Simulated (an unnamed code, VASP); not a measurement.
## One calculation of InSe, two programs

The input INCAR:

```
PREC = Accurate ; ENCUT = 520
EDIFF = 1E-6 ; ISMEAR = 0
SIGMA = 0.020999999999999998 ; LREAL = False
LASPH = True ; NELM = 80
ALGO = Normal ; ISIF = 2
LWAVE = False ; LCHARG = False
GGA = PE ; NBANDS = 27
```

KPOINTS

```
Automatic mesh
0
Gamma
  8 8 8
```

POSCAR

```
InSe
1.0
    2.0000000000      1.1547005384      8.4400000000
   -2.0000000000      1.1547005384      8.4400000000
    0.0000000000     -2.3094010768      8.4400000000
In Se
2 2
Direct
    0.8886000000      0.8886000000      0.8886000000
    0.0000000000      0.0000000000      0.0000000000
    0.1719000000      0.1719000000      0.1719000000
    0.3835000000      0.3835000000      0.3835000000
```

input.yaml

```yaml
crystal:
  lattice:
    - [2.0, 1.1547005384, 8.44]
    - [-2.0, 1.1547005384, 8.44]
    - [0.0, -2.3094010768, 8.44]
  atoms:
    - { symbol: In, position: [0.8886, 0.8886, 0.8886] }
    - { symbol: In, position: [0.0, 0.0, 0.0] }
    - { symbol: Se, position: [0.1719, 0.1719, 0.1719] }
    - { symbol: Se, position: [0.3835, 0.3835, 0.3835] }
hamiltonian:
  xc: pbe
  pseudopotentials: { kind: paw }
kpoints:
  mp_grid: { grid: [8, 8, 8] }
scf:
  occupations: { method: gaussian, width: 0.021 }
output:
  forces: true
  stress: true
  eigenvalues: true
  write_density: true
  write_potential: true
  elf: true
  volumetric_format: npy
```

Alike in both runs: task single point; functional PBE; k mesh 8 × 8 × 8; occupations gaussian, width 0.021 eV; no spin polarisation.

|  | VASP | unnamed code |
| --- | --- | --- |
| version | VASP 6.6.1 | unnamed code |
| potentials or method | VASP PAW PBE potentials, release 64 (In_d, Se) | unnamed-code PAW |
| plane-wave cutoff (eV) | 520 | 420 |
| valence electrons in the cell | 38 | 58 |

```csv
,VASP,unnamed code,unnamed code less VASP
gap on the k mesh at the Fermi level (eV),0.43,0.44,+0.013
least direct gap on the mesh (eV),0.43,0.44,+0.013
pressure (GPa),2.8,2.7,-0.04
"traceless stress, the component that is largest in VASP (GPa)",-0.80,-0.80,+0.005
rms of the force components (eV/Å),0.187,0.178,-0.0090
```

Atom by atom the forces differ by 0.009 eV/Å (rms over components). The functional is the same, so the differences come from potentials, cutoffs and numerics. VASP's potentials hold 38 valence electrons a cell and the unnamed code's 58, so a difference there can come from the potentials and not from the codes.

Run times:

- unnamed code: 29 s of wall time on 2 threads of an Intel Xeon at 2.5 GHz (Skylake/Cascade Lake), started by `dft run input.yaml --threads 2 --pin off --max-ram 5632MiB --backend cpu --events-out ev --progress --plain --runs-dir out`.

Each run was timed once on a shared host, so it is rough. A time includes anything else that the run computed. The unnamed code was a development build.
